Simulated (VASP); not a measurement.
Set up this calculation in VASP 6.6.1, as the native input.

```yaml
Task: single point
Functional: PBE
Potentials_or_basis: VASP PAW PBE potentials, release 64 (Sr_sv, Te)
Cutoff: 500 eV
k_mesh: 6 × 6 × 6
Occupations: fermi-dirac, width 0.02 eV
Spin: no spin polarisation
Dipole_correction: no
Further_INCAR_settings: ALGO = Normal; EDIFF = 1e-06; NBANDS = 15
```

The structure of SrTe lies in POSCAR:

```
SrTe
1.0
    0.0000000000      3.6689593246      3.6689593246
    3.6689593246      0.0000000000      3.6689593246
    3.6689593246      3.6689593246      0.0000000000
Sr Te
1 1
Direct
    0.0000000000      0.0000000000      0.0000000000
    0.2500000000      0.2500000000      0.2500000000
```

This cell differs from its parent crystal: strain -1.5%.

The input as run:

INCAR

```
ALGO = Normal ; EDIFF = 1E-6
ENCUT = 500 ; GGA = PE
GGA_COMPAT = F ; ISIF = 2
ISMEAR = -1 ; LASPH = T
LCHARG = T ; LELF = T
LREAL = F ; LVHAR = T
LWAVE = F ; NBANDS = 15
NELM = 120 ; PREC = Accurate
SIGMA = 0.02
```

KPOINTS

```
k-points
0
Gamma
  6 6 6
```

Potentials or basis: VASP PAW PBE potentials, release 64 (Sr_sv, Te).

Run with:

```sh
$ cat potpaw_PBE.64/Sr_sv/POTCAR potpaw_PBE.64/Te/POTCAR > POTCAR
$ mpirun -np 1 vasp_std > vasp.out
```

Results of the run:

```yaml
Pressure: 1.3 GPa
Band_gap_on_the_k_mesh: 2.86 eV (least direct gap 3.05 eV)
```

Caveat: the cell differs from its parent crystal (strain -1.5%); spin-orbit coupling is left out, which moves the levels of the heavy elements.

It took 37 s on 1 thread of Intel(R) Xeon(R) Platinum 8559C (Emerald Rapids) (shared host), peak memory 0.24 GiB.
